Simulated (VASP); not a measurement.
Wanted: the native input for a VASP 6.6.1 run.

```
Task                   : single point
Functional             : PBE
Potentials or basis    : VASP PAW PBE potentials, release 64 (Cd, Sn_d, S)
Cutoff                 : 500 eV
k mesh                 : 3 × 3 × 2
Occupations            : gaussian, width 0.15 eV
Spin                   : no spin polarisation
Dipole correction      : no
Further INCAR settings : ALGO = Normal; EDIFF = 1e-06; NBANDS = 47
```

The structure of Cd3SnS4 lies in POSCAR:

```
Cd3SnS4
1.0
    5.8036739862      0.0000000028      0.0000000000
   -2.9018369955      5.0261291060      0.0000000000
    0.0000000000      0.0000000000      7.2541651239
Cd Sn S
3 1 4
Direct
    0.5000000000      0.0000000000      0.5000000000
    0.0000000000      0.5000000000      0.5000000000
    0.5000000000      0.5000000000      0.5000000000
    0.0000000000      0.0000000000      0.5000000000
    0.3333333333      0.6666666667      0.0000000000
    0.6666666667      0.3333333333      0.0000000000
    0.0000000000      0.0000000000      0.1485508558
    0.0000000000      0.0000000000      0.8514491442
```

The cell was generated, and may not be a known phase.

The input as run:

INCAR

```
SYSTEM = Cd3SnS4
  PREC = Accurate
  ENCUT = 500
  EDIFF = 1E-6
  ISMEAR = 0
  SIGMA = 0.15
  LREAL = .False.
  LASPH = .True.
  NELM = 120
  ALGO = Normal
  ISIF = 2
  LWAVE = .False.
  LCHARG = .False.
  GGA = PE
  NBANDS = 47
  GGA_COMPAT = .False.
```

KPOINTS

```
Automatic mesh
0
Gamma
  3 3 2
  0 0 0
```

Potentials or basis: VASP PAW PBE potentials, release 64 (Cd, Sn_d, S).

The run is started by

```sh
$ cat potpaw_PBE.64/Cd/POTCAR potpaw_PBE.64/Sn_d/POTCAR potpaw_PBE.64/S/POTCAR > POTCAR
$ mpirun -np 1 vasp_std > vasp.out
```

It gave:

* Pressure: 0.2 GPa
* Largest force: 0.034 eV/Å
* Band gap on the k mesh: zero (bands 37 and 38 overlap by 0.91 eV)

Caveat: the k points lie up to 0.43 Å⁻¹ apart, too coarse for converged energies and pressures of a metal; spin-orbit coupling is left out, which moves the levels of the heavy elements.

Run time: 2.1 min on 1 thread of Intel Xeon 8481C, with other jobs on the host, peak memory 0.31 GiB.
